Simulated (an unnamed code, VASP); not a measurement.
# Two plane-wave programs on K2S

File POSCAR:

```
K2S
1.0
    0.0000000000      3.6954997636      3.6954997636
    3.6954997636      0.0000000000      3.6954997636
    3.6954997636      3.6954997636      0.0000000000
K S
2 1
Direct
    0.2500000000      0.2500000000      0.2500000000
    0.7500000000      0.7500000000      0.7500000000
    0.0000000000      0.0000000000      0.0000000000
```

The input INCAR.step1:

```
SYSTEM = K2S
PREC = Accurate ; ENCUT = 400
EDIFF = 1E-5 ; ISMEAR = 0
SIGMA = 0.05 ; LREAL = .FALSE.
LASPH = .TRUE. ; NELM = 120
ALGO = Normal ; ISIF = 2
LWAVE = .TRUE. ; LCHARG = .FALSE.
GGA = PE ; NBANDS = 19
GGA_COMPAT = .FALSE.
```

INCAR.step2

```
SYSTEM = K2S
PREC = Accurate ; ENCUT = 400
EDIFF = 1E-6 ; ISMEAR = 0
SIGMA = 0.05 ; LREAL = .FALSE.
LASPH = .TRUE. ; NELM = 120
ALGO = Normal ; ISIF = 2
LWAVE = .FALSE. ; LCHARG = .FALSE.
GGA = PE ; LHFCALC = .TRUE.
AEXX = 0.4 ; PRECFOCK = Normal
ISTART = 1 ; NBANDS = 19
GGA_COMPAT = .FALSE.
```

File KPOINTS:

```
regular mesh
0
G
  4 4 4
  0 0 0
```

Input for the unnamed code:

```yaml
crystal:
  lattice:
    - [0.0, 3.6954997636, 3.6954997636]
    - [3.6954997636, 0.0, 3.6954997636]
    - [3.6954997636, 3.6954997636, 0.0]
  atoms:
    - { symbol: K, position: [0.25, 0.25, 0.25] }
    - { symbol: K, position: [0.75, 0.75, 0.75] }
    - { symbol: S, position: [0.0, 0.0, 0.0] }
basis:
  ecutwfc: 420
  ecutrho_ratio: 4
kpoints:
  mp_grid: { grid: [4, 4, 4] }
hamiltonian:
  xc: { exchange: pbe, correlation: pbe, exx: { coeff: 0.4 } }
scf:
  occupations: { method: gaussian, width: 0.05 }
  n_extra_bands: 10
output:
  forces: true
  stress: true
  eigenvalues: true
  populations: true
  dos: { projected: true, de: 0.02 }
  write_density: true
  write_potential: true
  elf: true
  volumetric_format: npy
```

Alike in both runs: task single point; functional PBE-based global hybrid with a share of 0.4 of exact exchange; k mesh 4 × 4 × 4; occupations gaussian, width 0.05 eV; no spin polarisation.

|  | VASP | unnamed code |
| --- | --- | --- |
| version | VASP 6.6.1 | unnamed code |
| potentials or method | VASP PAW PBE potentials, release 64 (K_sv, S) | scalar-relativistic, plane waves, PAW |
| plane-wave cutoff (eV) | 400 | 420 |
| valence electrons in the cell | 24 | 24 |

VASP gave:

| Item | Value |
| --- | --- |
| gap on the k mesh at the Fermi level (eV) | 5.06 |
| least direct gap on the mesh (eV) | 5.24 |
| pressure (GPa) | 0.1 |

What did the unnamed code give for the same quantities?

gap on the k mesh at the Fermi level (eV): 5.04; least direct gap on the mesh (eV): 5.23; pressure (GPa): 0.0.

VASP's potentials were made for PBE, not for PBE-based global hybrid. With one functional, cell and mesh, what is left measures potentials, basis and numerics. The unnamed code's warnings: stress exchange threshold loose, stress scf threshold loose.

Time and hardware:

- unnamed code: 8.4 s of wall time on 4 threads of an Arm Neoverse V2, started by `dft run input.yaml --threads 4 --pin off --max-ram 8192MiB --backend cpu --events-out ev --progress --plain --runs-dir out`.

Each run was timed once on a shared host, so it is rough. A run may also have computed things that aren't shown. The unnamed code was a development build.
